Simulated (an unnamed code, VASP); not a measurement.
## Two plane-wave programs on C

Contents of POSCAR:

```
C
1.0
    0.2237658205      1.9020094744      1.9020094744
    1.9020094744      0.2237658205      1.9020094744
    1.9020094744      1.9020094744      0.2237658205
C
2
Direct
    0.5000000000      0.5000000000      0.5000000000
    0.7500000000      0.7500000000      0.7500000000
```

The input INCAR.step1:

```
ALGO = Normal ; EDIFF = 1E-5
ENCUT = 1430 ; GGA = PE
GGA_COMPAT = F ; ISMEAR = 0
LASPH = T ; LCHARG = F
LREAL = F ; LWAVE = T
NBANDS = 11 ; NELM = 120
PREC = Accurate ; SIGMA = 0.05
```

The input INCAR.step2:

```
ALGO = Normal ; EDIFF = 1E-6
ENCUT = 1430 ; GGA_COMPAT = F
ISIF = 2 ; ISMEAR = 0
ISTART = 1 ; LASPH = T
LCHARG = T ; LELF = T
LMIXTAU = T ; LREAL = F
LVHAR = T ; LWAVE = F
METAGGA = R2SCAN ; NBANDS = 11
NELM = 120 ; PREC = Accurate
SIGMA = 0.05
```

KPOINTS

```
k-points
0
Gamma
  12 12 12
```

Input for the unnamed code:

```yaml
crystal:
  lattice:
    - [0.2237658205, 1.9020094744, 1.9020094744]
    - [1.9020094744, 0.2237658205, 1.9020094744]
    - [1.9020094744, 1.9020094744, 0.2237658205]
  atoms:
    - { symbol: C, position: [0.5, 0.5, 0.5] }
    - { symbol: C, position: [0.75, 0.75, 0.75] }
basis:
  ecutwfc: 500
kpoints:
  mp_grid: { grid: [12, 12, 12] }
hamiltonian:
  xc: r2scan
scf:
  occupations: { method: gaussian, width: 0.05 }
output:
  forces: true
  stress: true
  eigenvalues: true
```

Alike in both runs: task single point; functional r2SCAN; k mesh 12 × 12 × 12; occupations gaussian, width 0.05 eV; no spin polarisation.

|  | VASP | unnamed code |
| --- | --- | --- |
| version | VASP 6.6.1 | unnamed code |
| potentials or method | VASP PAW PBE potentials, release 64 (C_h) | scalar-relativistic, plane waves, PAW |
| plane-wave cutoff (eV) | 1430 | 500 |
| valence electrons in the cell | 8 | 8 |

VASP gave:

```
gap on the k mesh at the Fermi level (eV)                     : 0.72
least direct gap on the mesh (eV)                             : 0.72
pressure (GPa)                                                : 14.0
traceless stress, the component that is largest in VASP (GPa) : -64.60
rms of the force components (eV/Å)                            : 0.744
```

Question: Estimate the unnamed code's values.

Answer: gap on the k mesh at the Fermi level (eV): 0.73; least direct gap on the mesh (eV): 0.73; pressure (GPa): 14.5; traceless stress, the component that is largest in VASP (GPa): -64.53; rms of the force components (eV/Å): 0.731.

VASP's potentials were made for PBE, not for r2SCAN. Atom by atom the forces differ by 0.012 eV/Å (rms over components).

Run times:

|  | unnamed code | VASP |
| --- | --- | --- |
| wall time | 3.4 s | not given |
| run on | 1 thread | 1 core |
| processor | Intel Xeon Platinum 8259CL (Skylake/Cascade Lake) | Intel Xeon Platinum 8375C (Ice Lake) |
| launch command | `dft run input.yaml --threads 1 --pin off --max-ram 2560MiB --backend cpu --events-out ev --progress --plain --runs-dir out` | `mpirun -np 1 vasp_std > vasp.out` |

Each run was timed once on a shared host, so it is rough. A run may also have computed things that aren't shown. The unnamed code was a development build.
